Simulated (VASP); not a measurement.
# Al2GaN3 (I4/mmm) in VASP: further runs, part 2 of 2

VASP 6.6.1. Earlier steps stand in the parts before.

## (3) Single point, PBE

This run uses another cell than the first one, of 8.88 Å³/atom.

File INCAR:

```
SYSTEM = Al2GaN3
ALGO = Normal
EDIFF = 1E-6
ENCUT = 520
GGA = PE
ISIF = 2
ISMEAR = 0
LASPH = .TRUE.
LCHARG = .FALSE.
LREAL = .FALSE.
LWAVE = .FALSE.
NBANDS = 26
NELM = 80
PREC = Accurate
SIGMA = 0.1
```

File KPOINTS:

```
k-points
0
G
  8 8 8
  0 0 0
```

File POSCAR:

```
Al2GaN3
1.0
   -1.4634963808      1.4634963808      6.2172211131
    1.4634963808     -1.4634963808      6.2172211131
    1.4634963808      1.4634963808     -6.2172211131
Al Ga N
2 1 3
Direct
    0.8322582465      0.8322582465      0.0000000000
    0.1677417535      0.1677417535      0.0000000000
    0.5000000000      0.5000000000      0.0000000000
    0.6695950694      0.6695950694      0.0000000000
    0.3304049306      0.3304049306      0.0000000000
    0.0000000000      0.0000000000      0.0000000000
```

Potentials or basis: VASP PAW PBE potentials, release 64 (Al, Ga_d, N).

The run is started by

```bash
$ cat potpaw_PBE.64/Al/POTCAR potpaw_PBE.64/Ga_d/POTCAR potpaw_PBE.64/N/POTCAR > POTCAR
$ mpirun -np 1 vasp_std > vasp.out
```

OUTCAR:

```text
SYSTEM = Al2GaN3
   EDIFF = 1E-6
   ENCUT = 520
   GGA = PE
   ISIF = 2
   ISMEAR = 0
   LASPH = .TRUE.
   LREAL = .FALSE.
   NELM = 80
   PREC = Accurate

 ion  position               nearest neighbor table
   1  0.832  0.832  0.000-   4 2.02   5 2.07   5 2.07   5 2.07   5 2.07   6 2.09   2 2.91   2 2.91
                             2 2.91   2 2.91   3 2.94   3 2.94   3 2.94   3 2.94
   2  0.168  0.168  0.000-   5 2.02   4 2.07   4 2.07   4 2.07   4 2.07   6 2.09   1 2.91   1 2.91
                             1 2.91   1 2.91   3 2.94   3 2.94   3 2.94   3 2.94
   3  0.500  0.500  0.000-   6 2.07   6 2.07   6 2.07   6 2.07   5 2.11   4 2.11   2 2.94   2 2.94
                             1 2.94   1 2.94   1 2.94   2 2.94   1 2.94   2 2.94
   4  0.670  0.670  0.000-   1 2.02   2 2.07   2 2.07   2 2.07   2 2.07   3 2.11
   5  0.330  0.330  0.000-   2 2.02   1 2.07   1 2.07   1 2.07   1 2.07   3 2.11
   6  0.000  0.000  0.000-   3 2.07   3 2.07   3 2.07   3 2.07   2 2.09   1 2.09

  LATTYP: Found a body centered tetragonal cell.
 ALAT       =     2.9269927616
 C/A-ratio  =     4.2481971221

  Lattice vectors:

 A1 = (  -1.4634963808,   1.4634963808,   6.2172211131)
 A2 = (   1.4634963808,  -1.4634963808,   6.2172211131)
 A3 = (   1.4634963808,   1.4634963808,  -6.2172211131)

Analysis of symmetry for initial positions (statically):
=====================================================================
 Subroutine PRICEL returns:
 Original cell was already a primitive cell.

 Routine SETGRP: Setting up the symmetry group for a
 body centered tetragonal supercell.

 Subroutine GETGRP returns: Found 16 space group operations
 (whereof 16 operations were pure point group operations)
 out of a pool of 16 trial point group operations.

The static configuration has the point symmetry D_4h.

Analysis of symmetry for dynamics (positions and initial velocities):
=====================================================================
 Subroutine PRICEL returns:
 Original cell was already a primitive cell.

 Routine SETGRP: Setting up the symmetry group for a
 body centered tetragonal supercell.

 Subroutine GETGRP returns: Found 16 space group operations
 (whereof 16 operations were pure point group operations)
 out of a pool of 16 trial point group operations.

The dynamic configuration has the point symmetry D_4h.

 Subroutine INISYM returns: Found 16 space group operations
 (whereof 16 operations are pure point group operations),
 and found     1 'primitive' translations

----------------------------------------------------------------------------------------

                                     Primitive cell

  volume of cell :      53.2647

  direct lattice vectors                    reciprocal lattice vectors
    -1.463496381  1.463496381  6.217221113     0.000000000  0.341647582  0.080421782
     1.463496381 -1.463496381  6.217221113     0.341647582  0.000000000  0.080421782
     1.463496381  1.463496381 -6.217221113     0.341647582  0.341647582  0.000000000

  length of vectors
     6.552669813  6.552669813  6.552669813     0.350985375  0.350985375  0.483162644

  position of ions in fractional coordinates (direct lattice)
     0.832258246  0.832258246  0.000000000
     0.167741754  0.167741754  0.000000000
     0.500000000  0.500000000  0.000000000
     0.669595069  0.669595069  0.000000000
     0.330404931  0.330404931  0.000000000
[... 44 lines left out ...]
  0.125000  0.125000  0.000000      8.000000
[... 16 lines left out ...]
  0.250000  0.125000  0.125000     16.000000
  0.375000  0.125000  0.125000      8.000000
 [... further k-points ...]
   k-points           NKPTS =     59   k-points in BZ     NKDIM =     59   number of bands    NBANDS=     26
   number of dos      NEDOS =    301   number of ions     NIONS =      6
   total plane-waves  NPLWV = 125000
   dimension x,y,z NGX =    50 NGY =   50 NGZ =   50
   dimension x,y,z NGXF=   100 NGYF=  100 NGZF=  100
   ions per type =               2   1   3
   NGX,Y,Z   is equivalent  to a cutoff of  12.69, 12.69, 12.69 a.u.
   NGXF,Y,Z  is equivalent  to a cutoff of  25.37, 25.37, 25.37 a.u.
 SYSTEM =  Al2GaN3
   PREC   = accura    normal or accurate (medium, high low for compatibility)
   ISTART =      0    job   : 0-new  1-cont  2-samecut
   ICHARG =      2    charge: 1-file 2-atom 10-const
   ISPIN  =      1    spin polarized calculation?
   LNONCOLLINEAR =      F non collinear calculations
   LSORBIT =      F    spin-orbit coupling
   LASPH  =      T    aspherical Exc in radial PAW
   ENCUT  =  520.0 eV  38.22 Ry    6.18 a.u.  12.18 12.18 12.18*2*pi/ulx,y,z
   NELM   =     80;   NELMIN=  2; NELMDL= -5     # of ELM steps
   EDIFF  = 0.1E-05   stopping-criterion for ELM
   LREAL  =      F    real-space projection
   EDIFFG = 0.1E-04   stopping-criterion for IOM
   NSW    =      0    number of steps for IOM
   IBRION =     -1    ionic relax: 0-MD 1-quasi-New 2-CG
   NFREE  =      0    steps in history (QN), initial steepest desc. (CG)
   ISIF   =      2    stress and relaxation
   ISYM   =      2    0-nonsym 1-usesym 2-fastsym
   POTIM  = 0.5000    time-step for ionic-motion
   TEBEG  =    0.0;   TEEND  =   0.0 temperature during run
   PSTRESS=    0.0 pullay stress
   NELECT =      34.0000    total number of electrons
   NUPDOWN=      -1.0000    fix difference up-down
   EMIN   =  10.00;   EMAX   =-10.00  energy-range for DOS
   EFERMI =   0.00;   METHOD = LEGACY
   ISMEAR =     0;   SIGMA  =   0.10  broadening in eV -4-tet -1-fermi 0-gaus
   EFERMI_NEDOS =   21; number of points for ismear=-14 and -15
   IALGO  =     38    algorithm
   IMIX   =      4    mixing-type and parameters
     AMIX     =   0.40;   BMIX     =  1.00
     AMIX_MAG =   1.60;   BMIX_MAG =  1.00
  volume/ion in A,a.u.               =       8.88        59.91
  Fermi-wavevector in a.u.,A,eV,Ry     =   1.409574  2.663709 27.033407  1.986899
  Thomas-Fermi vector in A             =   2.531616
   LORBIT       =      0    0 simple, 1 ext, 2 COOP (PROOUT), +10 PAW based schemes
   GGA     = PE    functional components
   LHFCALC =     F    Hartree Fock is set to
   AEXX    =    0.0000 exact exchange contribution
   IVDW    =     0    specifies the selected vdW correction
   LEPSILON=     F    determine dielectric tensor
   LRPA    =     F    only Hartree local field effects (RPA)
 non-spin polarized calculation
 Gauss-broadening in eV      SIGMA  =   0.10
  energy-cutoff  :      520.00
  volume of cell :       53.26
 maximum number of plane-waves:      1491
 NGX is ok and might be reduce to    50
   NGX = 25   NGY = 25   NGZ = 25

 number of electron      33.9999999 magnetization

 Free energy of the ion-electron system (eV)
  ---------------------------------------------------
  ext. energy  EPLUGINS =         0.00000000
  ---------------------------------------------------
  free energy    TOTEN  =       -40.10372193 eV

  energy without entropy =      -40.10372193  energy(sigma->0) =      -40.10372193

 E-fermi :   9.2684     XC(G=0): -12.4467

 val. band max:        8.8294577706   @ k =  -0.3750   0.5000   0.2500
 cond. band min:      11.3627215451   @ k =   0.5000   0.5000   0.0000
 fundamental gap:      2.5332637746
 Fermi energy:         9.2683567876

 k-point     1 :       0.0000    0.0000    0.0000
  band No.  band energies     occupation
      1      -8.3469      2.00000
      2      -6.6862      2.00000
      3      -5.5321      2.00000
      4      -5.0326      2.00000
      5      -4.7686      2.00000
      6      -4.7686      2.00000
[... 685 lines left out ...]
     25      19.9278      0.00000
     26      20.6032      0.00000

 [... further k-points ...]

------------------------ aborting loop because EDIFF is reached ----------------------------------------

  FORCE on cell =-STRESS in cart. coord.  units (eV):
  Direction    XX          YY          ZZ          XY          YZ          ZX
  --------------------------------------------------------------------------------------
  -------------------------------------------------------------------------------------
  Total        0.0584137      0.0584137      0.0777083      0.0000000      0.0000000      0.0000000
  in kB        1.7570567      1.7570567      2.3374298      0.0000000      0.0000000      0.0000000
  external PRESSURE =       1.9505144 kB  Pullay stress =       0.0000000 kB

 VOLUME and BASIS-vectors are now :
 -----------------------------------------------------------------------------
  energy-cutoff  :      520.00
  volume of cell :       53.26
      direct lattice vectors                 reciprocal lattice vectors
    -1.463496381  1.463496381  6.217221113     0.000000000  0.341647582  0.080421782
     1.463496381 -1.463496381  6.217221113     0.341647582  0.000000000  0.080421782
     1.463496381  1.463496381 -6.217221113     0.341647582  0.341647582  0.000000000

 POSITION                                       TOTAL-FORCE (eV/Angst)
 -----------------------------------------------------------------------------------
      0.00000      0.00000     10.34867         0.000000      0.000000      0.002556
      0.00000      0.00000      2.08578         0.000000     -0.000000     -0.002556
      0.00000      0.00000      6.21722         0.000000      0.000000      0.000000
      0.00000      0.00000      8.32604        -0.000000     -0.000000      0.028202
      0.00000      0.00000      4.10840        -0.000000     -0.000000     -0.028202
      0.00000      0.00000      0.00000         0.000000      0.000000     -0.000000
 -----------------------------------------------------------------------------------
    total drift:                               -0.000000      0.000000     -0.000000

  FREE ENERGIE OF THE ION-ELECTRON SYSTEM (eV)
  ---------------------------------------------------
  free  energy   TOTEN  =       -40.1037219252 eV

  energy  without entropy=      -40.1037219252  energy(sigma->0) =      -40.10372193
```

OSZICAR:

```text
N       E                     dE             d eps       ncg     rms          rms(c)
DAV:   1     0.236274856621E+03    0.23627E+03   -0.15887E+04  3346   0.187E+03
DAV:   2    -0.151547868189E+02   -0.25143E+03   -0.22787E+03  3500   0.423E+02
DAV:   3    -0.445884363480E+02   -0.29434E+02   -0.28865E+02  3688   0.117E+02
DAV:   4    -0.454919685043E+02   -0.90353E+00   -0.89879E+00  3996   0.218E+01
DAV:   5    -0.455128824663E+02   -0.20914E-01   -0.20884E-01  4048   0.320E+00    0.129E+01
DAV:   6    -0.400690940805E+02    0.54438E+01   -0.13874E+01  4754   0.486E+01    0.418E+00
DAV:   7    -0.401356547689E+02   -0.66561E-01   -0.17886E+00  3762   0.883E+00    0.300E+00
DAV:   8    -0.401171730711E+02    0.18482E-01   -0.17978E-01  4020   0.437E+00    0.657E-01
DAV:   9    -0.401033321002E+02    0.13841E-01   -0.42670E-02  4692   0.349E+00    0.225E-01
DAV:  10    -0.401037043090E+02   -0.37221E-03   -0.66259E-03  3758   0.551E-01    0.155E-01
DAV:  11    -0.401037257117E+02   -0.21403E-04   -0.41317E-04  4338   0.171E-01    0.538E-02
DAV:  12    -0.401037216975E+02    0.40142E-05   -0.72751E-05  3946   0.912E-02    0.165E-02
DAV:  13    -0.401037218735E+02   -0.17603E-06   -0.21913E-05  4060   0.481E-02    0.632E-03
DAV:  14    -0.401037219252E+02   -0.51664E-07   -0.21232E-06  2780   0.116E-02
   1 F= -.40103722E+02 E0= -.40103722E+02  d E =-.130434E-10
```

stdout:

```text
POSCAR found type information on POSCAR AlGaN
 POSCAR found :  3 types and       6 ions
 scaLAPACK will be used
 LDA part: xc-table for (Slater+PW92), standard interpolation
 POSCAR, INCAR and KPOINTS ok, starting setup
 FFT: planning ... GRIDC
 FFT: planning ... GRID_SOFT
 FFT: planning ... GRID
 WAVECAR not read
 entering main loop
```

Run time: 2.4 min. Hardware: 1 thread of Intel Xeon 6975P-C (Granite Rapids), shared host; peak memory 0.38 GiB.

Results:

```
Free energy            : -40.1037 eV
Pressure               : 0.2 GPa
Largest force          : 0.028 eV/Å
Band gap on the k mesh : 2.53 eV (least direct gap 3.29 eV)
```

Forces in eV/Å, atoms in the order of the input:
```
Al   0.000  0.000  0.003
Al   0.000  0.000 -0.003
Ga   0.000  0.000  0.000
N    0.000  0.000  0.028
N    0.000  0.000 -0.028
N    0.000  0.000  0.000
```

Levels at points of the mesh, in eV from the valence-band top:
```
           k point  band 14  band 15  band 16  band 17  band 18  band 19  band 20  band 21
(0.00, 0.00, 0.00)    -2.08    -0.09    -0.07    -0.07     3.26     4.98     5.58     6.32
(0.50, 0.00, 0.00)    -0.99    -0.89    -0.58    -0.03     5.52     7.05     7.44     8.40
(0.50, 0.50, 0.00)    -3.91    -3.56    -2.72    -2.72     2.53     5.48     6.25     6.34
(0.50, 0.50, 0.50)    -1.10    -1.10    -0.64    -0.64     2.73     6.00     6.24     6.73
```

A k mesh can miss the band edges.
